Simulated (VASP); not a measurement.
# Mg2GeN3 (Cmc2_1) in VASP: relaxation of cell and atoms with PBE

Aim: the relaxation of cell and atoms of Mg2GeN3 with PBE.

All numbers are computed with VASP 6.6.1; they aren't measurements. Logs are shortened: lines on timing, memory, paths and dates and some standing lists are left out, and cuts for length are marked.

## 1. The cell of the first run

The structure is orthorhombic, space group Cmc2_1 (No. 36). The conventional cell has a = 10.222 Å, b = 5.915 Å, c = 4.973 Å, α = 90.00°, β = 90.00°, γ = 90.00°. Within 2.9 Å of Mg (site symmetry 1) lie 5 N at 2.08 to 2.81 Å. Within 2.5 Å of Ge (site symmetry m) lie 4 N at 1.86 to 1.90 Å. N (site symmetry 1) has 1 Ge at 1.86 Å and 3 Mg at 2.08 to 2.17 Å within 2.5 Å. N (site symmetry m) has 2 Ge at 1.88 to 1.90 Å and 2 Mg at 2.11 Å within 2.5 Å.

## 2. Relaxation of cell and atoms, PBE

The input, INCAR:

```
  PREC = Accurate
  ENCUT = 600
  EDIFF = 1E-7
  ISMEAR = 0
  SIGMA = 0.1
  LREAL = False
  LASPH = True
  NELM = 100
  ALGO = Normal
  ISIF = 3
  LWAVE = False
  LCHARG = False
  GGA = PE
  IBRION = 2
  NSW = 80
  EDIFFG = -0.001
```

The input, KPOINTS:

```
regular mesh
0
Gamma
  6 6 6
```

The input, POSCAR:

```
Mg2GeN3
1.0
    5.1108641528     -2.9572637565      0.0000000000
    5.1108641528      2.9572637565      0.0000000000
    0.0000000000      0.0000000000      4.9732955675
Mg Ge N
4 2 6
Direct
    0.5015596578      0.1680365279      0.0209275860
    0.4984403422      0.8319634721      0.5209275860
    0.1680365279      0.5015596578      0.5209275860
    0.8319634721      0.4984403422      0.0209275860
    0.1630737998      0.8369262002      0.0037964685
    0.8369262002      0.1630737998      0.5037964685
    0.4721510048      0.8340850590      0.0847922753
    0.1659149410      0.5278489952      0.0847922753
    0.1385957885      0.8614042115      0.6237638091
    0.8340850590      0.4721510048      0.5847922753
    0.5278489952      0.1659149410      0.5847922753
    0.8614042115      0.1385957885      0.1237638091
```

Potentials or basis: VASP PAW PBE potentials, release 64 (Mg, Ge_d, N).

Started as:

```bash
> cat potpaw_PBE.64/Mg/POTCAR potpaw_PBE.64/Ge_d/POTCAR potpaw_PBE.64/N/POTCAR > POTCAR
> mpirun -np 1 vasp_std > vasp.out
```

OUTCAR:

```text
PREC = Accurate
   ENCUT = 600
   EDIFF = 1E-7
   ISMEAR = 0
   LREAL = False
   LASPH = True
   NELM = 100
   ISIF = 3
   GGA = PE
   IBRION = 2
   NSW = 80
   EDIFFG = -0.001

 ion  position               nearest neighbor table
   1  0.502  0.168  0.021-   8 2.08   7 2.09  12 2.11  11 2.17   6 3.10   3 3.17   3 3.17   2 3.19
                             2 3.19   6 3.24   4 3.38   4 3.43   4 3.43
   2  0.498  0.832  0.521-  10 2.08  11 2.09   9 2.11   7 2.17   5 3.10   4 3.17   4 3.17   1 3.19
                             1 3.19   5 3.24   3 3.38   3 3.43   3 3.43
   3  0.168  0.502  0.521-  11 2.08  10 2.09   9 2.11   8 2.17   5 3.10   1 3.17   1 3.17   4 3.19
                             4 3.19   5 3.24   2 3.38   2 3.43   2 3.43
   4  0.832  0.498  0.021-   7 2.08   8 2.09  12 2.11  10 2.17   6 3.10   2 3.17   2 3.17   3 3.19
                             3 3.19   6 3.24   1 3.38   1 3.43   1 3.43
   5  0.163  0.837  0.004-   7 1.86   8 1.86  12 1.88   9 1.90   2 3.10   3 3.10   2 3.24   3 3.24

   6  0.837  0.163  0.504-  10 1.86  11 1.86   9 1.88  12 1.90   1 3.10   4 3.10   1 3.24   4 3.24

   7  0.472  0.834  0.085-   5 1.86   4 2.08   1 2.09   2 2.17
   8  0.166  0.528  0.085-   5 1.86   1 2.08   4 2.09   3 2.17
   9  0.139  0.861  0.624-   6 1.88   5 1.90   2 2.11   3 2.11
  10  0.834  0.472  0.585-   6 1.86   2 2.08   3 2.09   4 2.17
  11  0.528  0.166  0.585-   6 1.86   3 2.08   2 2.09   1 2.17
  12  0.861  0.139  0.124-   5 1.88   6 1.90   1 2.11   4 2.11

  LATTYP: Found a base centered orthorhombic cell.
 ALAT       =     5.9145275130
 B/A-ratio  =     1.7282408921
 C/A-ratio  =     0.8408610082

  Lattice vectors:

 A1 = (  -5.1108641528,  -2.9572637565,   0.0000000000)
 A2 = (   5.1108641528,  -2.9572637565,   0.0000000000)
 A3 = (   0.0000000000,   0.0000000000,   4.9732955675)

Analysis of symmetry for initial positions (statically):
=====================================================================
 Subroutine PRICEL returns:
 Original cell was already a primitive cell.

 Routine SETGRP: Setting up the symmetry group for a
 base centered orthorhombic supercell.

 Subroutine GETGRP returns: Found  4 space group operations
 (whereof  2 operations were pure point group operations)
 out of a pool of  8 trial point group operations.

The static configuration has the point symmetry C_1h.
 The point group associated with its full space group is C_2v.

Analysis of symmetry for dynamics (positions and initial velocities):
=====================================================================
 Subroutine PRICEL returns:
 Original cell was already a primitive cell.

 Routine SETGRP: Setting up the symmetry group for a
 base centered orthorhombic supercell.

 Subroutine GETGRP returns: Found  4 space group operations
 (whereof  2 operations were pure point group operations)
 out of a pool of  8 trial point group operations.

The dynamic configuration has the point symmetry C_1h.
 The point group associated with its full space group is C_2v.

 Subroutine INISYM returns: Found  4 space group operations
 (whereof  2 operations are pure point group operations),
 and found     1 'primitive' translations

----------------------------------------------------------------------------------------

                                     Primitive cell

  volume of cell :     150.3345

  direct lattice vectors                    reciprocal lattice vectors
     5.110864153 -2.957263757  0.000000000     0.097830814 -0.169075213  0.000000000
     5.110864153  2.957263757  0.000000000     0.097830814  0.169075213  0.000000000
     0.000000000  0.000000000  4.973295568     0.000000000  0.000000000  0.201073913

  length of vectors
     5.904772757  5.904772757  4.973295568     0.195338926  0.195338926  0.201073913

  position of ions in fractional coordinates (direct lattice)
     0.501559658  0.168036528  0.020927586
     0.498440342  0.831963472  0.520927586
     0.168036528  0.501559658  0.520927586
     0.831963472  0.498440342  0.020927586
     0.163073800  0.836926200  0.003796468
     0.836926200  0.163073800  0.503796468
     0.472151005  0.834085059  0.084792275
     0.165914941  0.527848995  0.084792275
     0.138595788  0.861404212  0.623763809
     0.834085059  0.472151005  0.584792275
     0.527848995  0.165914941  0.584792275
     0.861404212  0.138595788  0.123763809

  ion indices of the primitive-cell ions
   primitive index   ion index
                 1           1
                 2           2
                 3           3
                 4           4
                 5           5
                 6           6
                 7           7
                 8           8
                 9           9
                10          10
                11          11
                12          12

----------------------------------------------------------------------------------------

 KPOINTS: regular mesh

Automatic generation of k-mesh.
 Grid dimensions read from file:
 generate k-points for:    6    6    6

 Generating k-lattice:

  Cartesian coordinates                     Fractional coordinates (reciprocal lattice)
     0.016305136 -0.028179202  0.000000000     0.166666667  0.000000000  0.000000000
     0.016305136  0.028179202  0.000000000     0.000000000  0.166666667  0.000000000
     0.000000000  0.000000000  0.033512319     0.000000000  0.000000000  0.166666667

  Length of vectors
     0.032556488  0.032556488  0.033512319

  Shift w.r.t. Gamma in fractional coordinates (k-lattice)
     0.000000000  0.000000000  0.000000000

 Subroutine IBZKPT returns following result:
 ===========================================

 Found     52 irreducible k-points:

 Following reciprocal coordinates:
            Coordinates               Weight
  0.000000  0.000000  0.000000      1.000000
  0.166667  0.000000  0.000000      4.000000
  0.333333  0.000000  0.000000      4.000000
  0.500000  0.000000  0.000000      2.000000
  0.166667  0.166667  0.000000      2.000000
  0.333333  0.166667  0.000000      4.000000
[... 16 lines left out ...]
  0.333333  0.333333  0.166667      4.000000
  0.500000  0.333333  0.166667      8.000000
 [... further k-points ...]
   k-points           NKPTS =     52   k-points in BZ     NKDIM =     52   number of bands    NBANDS=     40
   number of dos      NEDOS =    301   number of ions     NIONS =     12
   total plane-waves  NPLWV =  92160
   dimension x,y,z NGX =    48 NGY =   48 NGZ =   40
   dimension x,y,z NGXF=    96 NGYF=   96 NGZF=   80
   ions per type =               4   2   6
   NGX,Y,Z   is equivalent  to a cutoff of  13.51, 13.51, 13.37 a.u.
   NGXF,Y,Z  is equivalent  to a cutoff of  27.03, 27.03, 26.74 a.u.
 SYSTEM =  unknown system
   PREC   = accura    normal or accurate (medium, high low for compatibility)
   ISTART =      0    job   : 0-new  1-cont  2-samecut
   ICHARG =      2    charge: 1-file 2-atom 10-const
   ISPIN  =      1    spin polarized calculation?
   LNONCOLLINEAR =      F non collinear calculations
   LSORBIT =      F    spin-orbit coupling
   LASPH  =      T    aspherical Exc in radial PAW
   ENCUT  =  600.0 eV  44.10 Ry    6.64 a.u.  11.79 11.79  9.93*2*pi/ulx,y,z
   NELM   =    100;   NELMIN=  2; NELMDL= -5     # of ELM steps
   EDIFF  = 0.1E-06   stopping-criterion for ELM
   LREAL  =      F    real-space projection
   EDIFFG = -.1E-02   stopping-criterion for IOM
   NSW    =     80    number of steps for IOM
   IBRION =      2    ionic relax: 0-MD 1-quasi-New 2-CG
   NFREE  =      1    steps in history (QN), initial steepest desc. (CG)
   ISIF   =      3    stress and relaxation
   ISYM   =      2    0-nonsym 1-usesym 2-fastsym
   POTIM  = 0.5000    time-step for ionic-motion
   TEBEG  =    0.0;   TEEND  =   0.0 temperature during run
   PSTRESS=    0.0 pullay stress
   NELECT =      66.0000    total number of electrons
   NUPDOWN=      -1.0000    fix difference up-down
   EMIN   =  10.00;   EMAX   =-10.00  energy-range for DOS
   EFERMI =   0.00;   METHOD = LEGACY
   ISMEAR =     0;   SIGMA  =   0.10  broadening in eV -4-tet -1-fermi 0-gaus
   EFERMI_NEDOS =   21; number of points for ismear=-14 and -15
   IALGO  =     38    algorithm
   IMIX   =      4    mixing-type and parameters
     AMIX     =   0.40;   BMIX     =  1.00
     AMIX_MAG =   1.60;   BMIX_MAG =  1.00
  volume/ion in A,a.u.               =      12.53        84.54
  Fermi-wavevector in a.u.,A,eV,Ry     =   1.244237  2.351268 21.063543  1.548127
  Thomas-Fermi vector in A             =   2.378513
   LORBIT       =      0    0 simple, 1 ext, 2 COOP (PROOUT), +10 PAW based schemes
   GGA     = PE    functional components
   LHFCALC =     F    Hartree Fock is set to
   AEXX    =    0.0000 exact exchange contribution
   IVDW    =     0    specifies the selected vdW correction
   LEPSILON=     F    determine dielectric tensor
   LRPA    =     F    only Hartree local field effects (RPA)
 conjugate gradient relaxation of ions
 non-spin polarized calculation
 Gauss-broadening in eV      SIGMA  =   0.10
  energy-cutoff  :      600.00
  volume of cell :      150.33
 maximum number of plane-waves:      5062
   NGX = 23   NGY = 23   NGZ = 19

--------------------------------------- Ionic step        1  -------------------------------------------

 number of electron      66.0000003 magnetization

 Free energy of the ion-electron system (eV)
  ---------------------------------------------------
  ext. energy  EPLUGINS =         0.00000000
  ---------------------------------------------------
  free energy    TOTEN  =       -69.61336070 eV

  energy without entropy =      -69.56295380  energy(sigma->0) =      -69.58815725

------------------------ aborting loop because EDIFF is reached ----------------------------------------

  FORCE on cell =-STRESS in cart. coord.  units (eV):
  Direction    XX          YY          ZZ          XY          YZ          ZX
  --------------------------------------------------------------------------------------
  -------------------------------------------------------------------------------------
  Total       -0.4482376     -0.4376292     -0.4238575      0.0000000      0.0000000      0.0000000
  in kB       -4.7770544     -4.6639965     -4.5172252      0.0000000      0.0000000      0.0000000
  external PRESSURE =      -4.6527587 kB  Pullay stress =       0.0000000 kB
[... 119 lines left out ...]
  FREE ENERGIE OF THE ION-ELECTRON SYSTEM (eV)
  ---------------------------------------------------
  free  energy   TOTEN  =       -69.6141107450 eV

  energy  without entropy=      -69.5637747077  energy(sigma->0) =      -69.58894273

[... ionic steps 4 to 12 ...]

--------------------------------------- Ionic step       13  -------------------------------------------

 number of electron      66.0000001 magnetization

------------------------ aborting loop because EDIFF is reached ----------------------------------------

  FORCE on cell =-STRESS in cart. coord.  units (eV):
  Direction    XX          YY          ZZ          XY          YZ          ZX
  --------------------------------------------------------------------------------------
  -------------------------------------------------------------------------------------
  Total       -0.0021194     -0.0000861      0.0114694      0.0000000      0.0000000      0.0000000
  in kB       -0.0226794     -0.0009219      0.1227341      0.0000000      0.0000000      0.0000000
  external PRESSURE =       0.0330443 kB  Pullay stress =       0.0000000 kB
[... 77 lines left out ...]
  energy  without entropy=      -69.5642654257  energy(sigma->0) =      -69.58924922

--------------------------------------- Ionic step       15  -------------------------------------------

 number of electron      66.0000001 magnetization

 Free energy of the ion-electron system (eV)
  ---------------------------------------------------
  ext. energy  EPLUGINS =         0.00000000
  ---------------------------------------------------
  free energy    TOTEN  =       -69.61423371 eV

  energy without entropy =      -69.56427668  energy(sigma->0) =      -69.58925519

 E-fermi :   3.0736     XC(G=0): -10.2628

 val. band max:        3.0729302986   @ k =  -0.3333   0.3333   0.3333
 cond. band min:       3.0771665817   @ k =  -0.3333   0.3333   0.1667
 fundamental gap:      0.0042362831
 Fermi energy:         3.0735707474

 k-point     1 :       0.0000    0.0000    0.0000
  band No.  band energies     occupation
      1     -20.2357      2.00000
      2     -20.1989      2.00000
      3     -20.1543      2.00000
      4     -20.1353      2.00000
      5     -20.1317      2.00000
      6     -20.1205      2.00000
[... 1021 lines left out ...]
     39       9.8681      0.00000
     40      10.5586      0.00000

 [... further k-points ...]

------------------------ aborting loop because EDIFF is reached ----------------------------------------

  FORCE on cell =-STRESS in cart. coord.  units (eV):
  Direction    XX          YY          ZZ          XY          YZ          ZX
  --------------------------------------------------------------------------------------
  -------------------------------------------------------------------------------------
  Total        0.0005958     -0.0024381     -0.0084528      0.0000000      0.0000000      0.0000000
  in kB        0.0063755     -0.0260906     -0.0904546      0.0000000      0.0000000      0.0000000
  external PRESSURE =      -0.0367233 kB  Pullay stress =       0.0000000 kB
[... 27 lines left out ...]
  FREE ENERGIE OF THE ION-ELECTRON SYSTEM (eV)
  ---------------------------------------------------
  free  energy   TOTEN  =       -69.6142337095 eV

  energy  without entropy=      -69.5642766775  energy(sigma->0) =      -69.58925519

 reached required accuracy - stopping structural energy minimisation
```

It took 77 min on 1 thread of Intel Xeon 8259CL, shared host; peak memory 0.54 GiB.

Results:

```yaml
Free_energy: -69.6142 eV
Relaxed_volume: 12.48 Å³/atom
Relaxed_cell: a = 5.901 Å, b = 5.901 Å, c = 4.960 Å, α = 90.00°, β = 90.00°, γ = 60.11°
Space_group_after_relaxing_to_0.1_Å: Cmc2_1 (No. 36)
Energy_gained_by_relaxing: 0.1 meV/atom
Ionic_steps: 15
Pressure_after_relaxing: 0.0 GPa
Band_gap_on_the_k_mesh: zero (bands 33 and 34 overlap by 0.56 eV)
```

The path:
| step | energy change (eV) | largest force (eV/Å) | pressure (GPa) | volume (Å³) |
| --- | --- | --- | --- | --- |
| 1 | 0.0000 | 0.0118 | -0.47 | 150.33 |
| 2 | -0.0005 | 0.0307 | 0.25 | 149.54 |
| 3 | -0.0008 | 0.0153 | 0.00 | 149.83 |
| 4 | -0.0007 | 0.0146 | -0.02 | 149.84 |
| 5 | -0.0008 | 0.0099 | -0.01 | 149.80 |
| 6 | -0.0008 | 0.0126 | 0.00 | 149.79 |
| 7 | -0.0008 | 0.0060 | 0.01 | 149.76 |
| 8 | -0.0008 | 0.0071 | 0.01 | 149.76 |
| 9 | -0.0008 | 0.0044 | -0.01 | 149.76 |
| 10 | -0.0008 | 0.0083 | -0.02 | 149.76 |
| 11 | -0.0009 | 0.0043 | 0.00 | 149.74 |
| 12 | -0.0009 | 0.0043 | 0.01 | 149.72 |
| 13 | -0.0009 | 0.0026 | 0.00 | 149.72 |
| 14 | -0.0009 | 0.0019 | 0.00 | 149.72 |
| 15 | -0.0009 | 0.0009 | 0.00 | 149.72 |

Final structure:
```yaml
crystal:
  lattice:
    - [5.10732, -2.95513, 0.00000]
    - [5.10732, 2.95513, 0.00000]
    - [0.00000, 0.00000, 4.96000]
  atoms:
    - { symbol: Mg, position: [0.50151, 0.16798, 0.02148] }
    - { symbol: Mg, position: [0.49849, 0.83202, 0.52148] }
    - { symbol: Mg, position: [0.16798, 0.50151, 0.52148] }
    - { symbol: Mg, position: [0.83202, 0.49849, 0.02148] }
    - { symbol: Ge, position: [0.16319, 0.83681, 0.00387] }
    - { symbol: Ge, position: [0.83681, 0.16319, 0.50387] }
    - { symbol: N, position: [0.47222, 0.83404, 0.08450] }
    - { symbol: N, position: [0.16596, 0.52778, 0.08450] }
    - { symbol: N, position: [0.13861, 0.86139, 0.62316] }
    - { symbol: N, position: [0.83404, 0.47222, 0.58450] }
    - { symbol: N, position: [0.52778, 0.16596, 0.58450] }
    - { symbol: N, position: [0.86139, 0.13861, 0.12316] }
```

Levels at points of the mesh, in eV from the Fermi level:
| k point | band 30 | band 31 | band 32 | band 33 | band 34 | band 35 | band 36 | band 37 |
| --- | --- | --- | --- | --- | --- | --- | --- | --- |
| (0.00, 0.00, 0.00) | -0.78 | -0.60 | -0.13 | -0.09 | 0.51 | 3.21 | 5.42 | 6.25 |
| (0.50, 0.00, 0.00) | -0.71 | -0.41 | -0.16 | -0.11 | -0.06 | 5.30 | 5.47 | 6.05 |
| (0.50, 0.50, 0.00) | -0.77 | -0.47 | -0.16 | 0.00 | 0.02 | 5.19 | 5.52 | 6.04 |
| (0.00, 0.00, 0.50) | -0.53 | -0.42 | -0.42 | 0.27 | 0.27 | 5.27 | 5.27 | 6.73 |
| (0.50, 0.00, 0.50) | -0.70 | -0.32 | -0.32 | -0.20 | -0.20 | 5.49 | 5.49 | 6.27 |
| (0.50, 0.50, 0.50) | -0.63 | -0.48 | -0.48 | -0.08 | -0.08 | 5.33 | 5.33 | 6.30 |
